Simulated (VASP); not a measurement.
# InGaSe (P-3m1) in VASP: single point with PBE

Aim: the single point of InGaSe with PBE.

Program: VASP 6.6.1. These are calculated values, not measurements. Logs are shortened: lines on timing, memory, paths and dates and some standing lists are left out, and cuts for length are marked.

### 1 The cell of the first run

It takes space group P-3m1 (No. 164, trigonal). Conventional cell: a = 3.925 Å, b = 3.925 Å, c = 11.925 Å, α = 90.00°, β = 90.00°, γ = 120.00°. Within 3.5 Å of In (site symmetry 3m) lie 3 Se at 2.67 Å and 3 Ga at 3.21 Å. Within 3.6 Å of Ga (site symmetry 3m) lie 3 Ga at 2.72 Å and 3 In at 3.21 Å. Within 3.5 Å of Se (site symmetry 3m) lie 3 In at 2.67 Å.

The cell was generated, and may not be a known phase.

### 2 Single point, PBE

Input file INCAR:

```
SYSTEM = InGaSe
PREC = Accurate ; ENCUT = 500
EDIFF = 1E-6 ; ISMEAR = 0
SIGMA = 0.15 ; LREAL = .FALSE.
LASPH = .TRUE. ; NELM = 120
ALGO = Normal ; ISIF = 2
LWAVE = .FALSE. ; LCHARG = .TRUE.
GGA = PE ; LELF = .TRUE.
LVHAR = .TRUE. ; NBANDS = 41
GGA_COMPAT = .FALSE.
```

Input file KPOINTS:

```
Automatic mesh
0
G
  4 4 1
  0 0 0
```

Input file POSCAR:

```
InGaSe
1.0
    3.9254953761      0.0000000000      0.0000000000
   -1.9627476881      3.3995787182      0.0000000000
    0.0000000000      0.0000000000     11.9246015958
In Ga Se
2 2 2
Direct
    0.0000000000      0.0000000000      0.2540577533
    0.0000000000      0.0000000000      0.7459422467
    0.3333333333      0.6666666667      0.0632868872
    0.6666666667      0.3333333333      0.9367131128
    0.3333333333      0.6666666667      0.6276254756
    0.6666666667      0.3333333333      0.3723745244
```

Potentials or basis: VASP PAW PBE potentials, release 64 (In_d, Ga_d, Se).

The run is started by

```
$ cat potpaw_PBE.64/In_d/POTCAR potpaw_PBE.64/Ga_d/POTCAR potpaw_PBE.64/Se/POTCAR > POTCAR
$ mpirun -np 1 vasp_std > vasp.out
```

OUTCAR:

```text
SYSTEM = InGaSe
   PREC = Accurate
   ENCUT = 500
   EDIFF = 1E-6
   ISMEAR = 0
   LREAL = .FALSE.
   LASPH = .TRUE.
   NELM = 120
   ISIF = 2
   GGA = PE

 ion  position               nearest neighbor table
   1  0.000  0.000  0.254-   6 2.67   6 2.67   6 2.67   3 3.21   3 3.21   3 3.21
   2  0.000  0.000  0.746-   5 2.67   5 2.67   5 2.67   4 3.21   4 3.21   4 3.21
   3  0.333  0.667  0.063-   4 2.72   4 2.72   4 2.72   1 3.21   1 3.21   1 3.21
   4  0.667  0.333  0.937-   3 2.72   3 2.72   3 2.72   2 3.21   2 3.21   2 3.21
   5  0.333  0.667  0.628-   2 2.67   2 2.67   2 2.67
   6  0.667  0.333  0.372-   1 2.67   1 2.67   1 2.67

  LATTYP: Found a hexagonal cell.
 ALAT       =     3.9254953761
 C/A-ratio  =     3.0377316627

  Lattice vectors:

 A1 = (   3.9254953761,   0.0000000000,   0.0000000000)
 A2 = (  -1.9627476881,   3.3995787182,   0.0000000000)
 A3 = (   0.0000000000,   0.0000000000,  11.9246015958)

Analysis of symmetry for initial positions (statically):
=====================================================================
 Subroutine PRICEL returns:
 Original cell was already a primitive cell.

 Routine SETGRP: Setting up the symmetry group for a
 hexagonal supercell.

 Subroutine GETGRP returns: Found 12 space group operations
 (whereof 12 operations were pure point group operations)
 out of a pool of 24 trial point group operations.

The static configuration has the point symmetry D_3d.

Analysis of symmetry for dynamics (positions and initial velocities):
=====================================================================
 Subroutine PRICEL returns:
 Original cell was already a primitive cell.

 Routine SETGRP: Setting up the symmetry group for a
 hexagonal supercell.

 Subroutine GETGRP returns: Found 12 space group operations
 (whereof 12 operations were pure point group operations)
 out of a pool of 24 trial point group operations.

The dynamic configuration has the point symmetry D_3d.

 Subroutine INISYM returns: Found 12 space group operations
 (whereof 12 operations are pure point group operations),
 and found     1 'primitive' translations

----------------------------------------------------------------------------------------

                                     Primitive cell

  volume of cell :     159.1342

  direct lattice vectors                    reciprocal lattice vectors
     3.925495376  0.000000000  0.000000000     0.254744919  0.147077047  0.000000000
    -1.962747688  3.399578718  0.000000000     0.000000000  0.294154095  0.000000000
     0.000000000  0.000000000 11.924601596     0.000000000  0.000000000  0.083860244

  length of vectors
     3.925495376  3.925495376 11.924601596     0.294154095  0.294154095  0.083860244

  position of ions in fractional coordinates (direct lattice)
     0.000000000  0.000000000  0.254057753
     0.000000000  0.000000000  0.745942247
     0.333333333  0.666666667  0.063286887
     0.666666667  0.333333333  0.936713113
     0.333333333  0.666666667  0.627625476
     0.666666667  0.333333333  0.372374524

  ion indices of the primitive-cell ions
   primitive index   ion index
                 1           1
                 2           2
                 3           3
                 4           4
                 5           5
                 6           6

----------------------------------------------------------------------------------------

 KPOINTS: Automatic mesh

Automatic generation of k-mesh.
 Grid dimensions read from file:
 generate k-points for:    4    4    1

 Generating k-lattice:

  Cartesian coordinates                     Fractional coordinates (reciprocal lattice)
     0.063686230  0.036769262  0.000000000     0.250000000 -0.000000000  0.000000000
     0.000000000  0.073538524  0.000000000     0.000000000  0.250000000  0.000000000
     0.000000000  0.000000000  0.083860244     0.000000000  0.000000000  1.000000000

  Length of vectors
     0.073538524  0.073538524  0.083860244

  Shift w.r.t. Gamma in fractional coordinates (k-lattice)
     0.000000000  0.000000000  0.000000000

 Subroutine IBZKPT returns following result:
 ===========================================

 Found      4 irreducible k-points:

 Following reciprocal coordinates:
            Coordinates               Weight
  0.000000  0.000000  0.000000      1.000000
  0.250000  0.000000  0.000000      6.000000
  0.500000  0.000000  0.000000      3.000000
  0.250000  0.250000  0.000000      6.000000
   k-points           NKPTS =      4   k-points in BZ     NKDIM =      4   number of bands    NBANDS=     41
   number of dos      NEDOS =    301   number of ions     NIONS =      6
   total plane-waves  NPLWV =  81000
   dimension x,y,z NGX =    30 NGY =   30 NGZ =   90
   dimension x,y,z NGXF=    60 NGYF=   60 NGZF=  180
   ions per type =               2   2   2
   NGX,Y,Z   is equivalent  to a cutoff of  12.71, 12.71, 12.55 a.u.
   NGXF,Y,Z  is equivalent  to a cutoff of  25.41, 25.41, 25.09 a.u.
 SYSTEM =  InGaSe
   PREC   = accura    normal or accurate (medium, high low for compatibility)
   ISTART =      0    job   : 0-new  1-cont  2-samecut
   ICHARG =      2    charge: 1-file 2-atom 10-const
   ISPIN  =      1    spin polarized calculation?
   LNONCOLLINEAR =      F non collinear calculations
   LSORBIT =      F    spin-orbit coupling
   LASPH  =      T    aspherical Exc in radial PAW
   ENCUT  =  500.0 eV  36.75 Ry    6.06 a.u.   7.16  7.16 21.74*2*pi/ulx,y,z
   NELM   =    120;   NELMIN=  2; NELMDL= -5     # of ELM steps
   EDIFF  = 0.1E-05   stopping-criterion for ELM
   LREAL  =      F    real-space projection
   EDIFFG = 0.1E-04   stopping-criterion for IOM
   NSW    =      0    number of steps for IOM
   IBRION =     -1    ionic relax: 0-MD 1-quasi-New 2-CG
   NFREE  =      0    steps in history (QN), initial steepest desc. (CG)
   ISIF   =      2    stress and relaxation
   ISYM   =      2    0-nonsym 1-usesym 2-fastsym
   POTIM  = 0.5000    time-step for ionic-motion
   TEBEG  =    0.0;   TEEND  =   0.0 temperature during run
   PSTRESS=    0.0 pullay stress
   NELECT =      64.0000    total number of electrons
   NUPDOWN=      -1.0000    fix difference up-down
   EMIN   =  10.00;   EMAX   =-10.00  energy-range for DOS
   EFERMI =   0.00;   METHOD = LEGACY
   ISMEAR =     0;   SIGMA  =   0.15  broadening in eV -4-tet -1-fermi 0-gaus
   EFERMI_NEDOS =   21; number of points for ismear=-14 and -15
   IALGO  =     38    algorithm
   IMIX   =      4    mixing-type and parameters
     AMIX     =   0.40;   BMIX     =  1.00
     AMIX_MAG =   1.60;   BMIX_MAG =  1.00
  volume/ion in A,a.u.               =      26.52       178.98
  Fermi-wavevector in a.u.,A,eV,Ry     =   1.208408  2.283560 19.867913  1.460250
  Thomas-Fermi vector in A             =   2.344017
   LORBIT       =      0    0 simple, 1 ext, 2 COOP (PROOUT), +10 PAW based schemes
   GGA     = PE    functional components
   LHFCALC =     F    Hartree Fock is set to
   AEXX    =    0.0000 exact exchange contribution
   IVDW    =     0    specifies the selected vdW correction
   LEPSILON=     F    determine dielectric tensor
   LRPA    =     F    only Hartree local field effects (RPA)
 non-spin polarized calculation
 Gauss-broadening in eV      SIGMA  =   0.15
  energy-cutoff  :      500.00
  volume of cell :      159.13
 maximum number of plane-waves:      4044
 NGX is ok and might be reduce to    30

 number of electron      64.0000026 magnetization

 Free energy of the ion-electron system (eV)
  ---------------------------------------------------
  ext. energy  EPLUGINS =         0.00000000
  ---------------------------------------------------
  free energy    TOTEN  =       -18.80167043 eV

  energy without entropy =      -18.77472801  energy(sigma->0) =      -18.78819922

 E-fermi :   4.1734     XC(G=0):  -9.4032

 val. band max:        3.9479157410   @ k =   0.2500   0.0000   0.0000
 cond. band min:       4.2681224786   @ k =   0.5000   0.0000   0.0000
 fundamental gap:      0.3202067376
 Fermi energy:         4.1733803377

 k-point     1 :       0.0000    0.0000    0.0000
  band No.  band energies     occupation
      1     -11.0250      2.00000
      2     -11.0250      2.00000
      3     -10.9232      2.00000
      4     -10.9232      2.00000
      5     -10.9167      2.00000
      6     -10.7631      2.00000
[... 33 lines left out ...]
     40       9.3610      0.00000
     41      10.0597      0.00000

 k-point     2 :       0.2500    0.0000    0.0000
  band No.  band energies     occupation
      1     -11.0155      2.00000
      2     -10.9909      2.00000
      3     -10.9328      2.00000
      4     -10.8908      2.00000
      5     -10.8887      2.00000
      6     -10.7761      2.00000
[... 33 lines left out ...]
     40       9.6322      0.00000
     41      10.0576      0.00000

 k-point     3 :       0.5000    0.0000    0.0000
  band No.  band energies     occupation
      1     -11.0058      2.00000
      2     -10.9451      2.00000
      3     -10.9176      2.00000
      4     -10.8529      2.00000
      5     -10.8285      2.00000
      6     -10.8273      2.00000
[... 33 lines left out ...]
     40       8.9855      0.00000
     41       9.0238      0.00000

 k-point     4 :       0.2500    0.2500    0.0000
  band No.  band energies     occupation
      1     -11.0070      2.00000
      2     -10.9296      2.00000
      3     -10.9073      2.00000
      4     -10.8989      2.00000
      5     -10.8407      2.00000
      6     -10.8234      2.00000
[... 33 lines left out ...]
     40       9.9357      0.00000
     41      10.2798      0.00000

------------------------ aborting loop because EDIFF is reached ----------------------------------------

  FORCE on cell =-STRESS in cart. coord.  units (eV):
  Direction    XX          YY          ZZ          XY          YZ          ZX
  --------------------------------------------------------------------------------------
  -------------------------------------------------------------------------------------
  Total        0.0412172      0.0412172      0.1590578     -0.0000000      0.0000000     -0.0000000
  in kB        0.4149785      0.4149785      1.6014088     -0.0000000      0.0000000     -0.0000000
  external PRESSURE =       0.8104553 kB  Pullay stress =       0.0000000 kB

 VOLUME and BASIS-vectors are now :
 -----------------------------------------------------------------------------
  energy-cutoff  :      500.00
  volume of cell :      159.13
      direct lattice vectors                 reciprocal lattice vectors
     3.925495376  0.000000000  0.000000000     0.254744919  0.147077047  0.000000000
    -1.962747688  3.399578718  0.000000000     0.000000000  0.294154095  0.000000000
     0.000000000  0.000000000 11.924601596     0.000000000  0.000000000  0.083860244

 POSITION                                       TOTAL-FORCE (eV/Angst)
 -----------------------------------------------------------------------------------
      0.00000      0.00000      3.02954        -0.000000      0.000000     -0.039538
      0.00000      0.00000      8.89506         0.000000     -0.000000      0.039538
     -0.00000      2.26639      0.75467         0.000000      0.000000      0.021920
      1.96275      1.13319     11.16993        -0.000000     -0.000000     -0.021920
     -0.00000      2.26639      7.48418        -0.000000      0.000000     -0.038218
      1.96275      1.13319      4.44042         0.000000     -0.000000      0.038218
 -----------------------------------------------------------------------------------
    total drift:                               -0.000000      0.000000     -0.000000

  FREE ENERGIE OF THE ION-ELECTRON SYSTEM (eV)
  ---------------------------------------------------
  free  energy   TOTEN  =       -18.8016704278 eV

  energy  without entropy=      -18.7747280092  energy(sigma->0) =      -18.78819922
```

It took 45 s on 1 thread of Intel Xeon 8481C, shared host; peak memory 0.27 GiB.

What came out:

```yaml
Free_energy: -18.8017 eV
Pressure: 0.1 GPa
Largest_force: 0.040 eV/Å
Band_gap_on_the_k_mesh: zero (bands 32 and 33 overlap by 2.03 eV)
```

Forces in eV/Å, atoms in the order of the input:
```
In   0.000  0.000 -0.040
In   0.000  0.000  0.040
Ga   0.000  0.000  0.022
Ga   0.000  0.000 -0.022
Se   0.000  0.000 -0.038
Se   0.000  0.000  0.038
```

Stress tensor (GPa, compression positive):
```
0.04 0.00 0.00
0.00 0.04 0.00
0.00 0.00 0.16
```

Levels at points of the mesh, in eV from the Fermi level:
| k point | band 28 | band 29 | band 30 | band 31 | band 32 | band 33 | band 34 | band 35 | band 36 | band 37 |
| --- | --- | --- | --- | --- | --- | --- | --- | --- | --- | --- |
| (0.00, 0.00, 0.00) | -0.90 | -0.90 | -0.74 | -0.74 | 2.13 | 2.45 | 2.75 | 2.75 | 3.84 | 4.37 |
| (0.50, 0.00, 0.00) | -2.75 | -2.04 | -1.82 | -1.73 | -1.03 | 0.09 | 0.74 | 1.11 | 3.20 | 3.50 |

Caveat: the k points lie up to 0.53 Å⁻¹ apart, too coarse for converged energies and pressures of a metal; spin-orbit coupling is left out, which moves the levels of the heavy elements; this functional lacks dispersion, which binds layers or chains, so the pressure and a relaxed spacing across them are unreliable.

The gap in the log of VASP goes by the Fermi energy; the results here count the filled bands.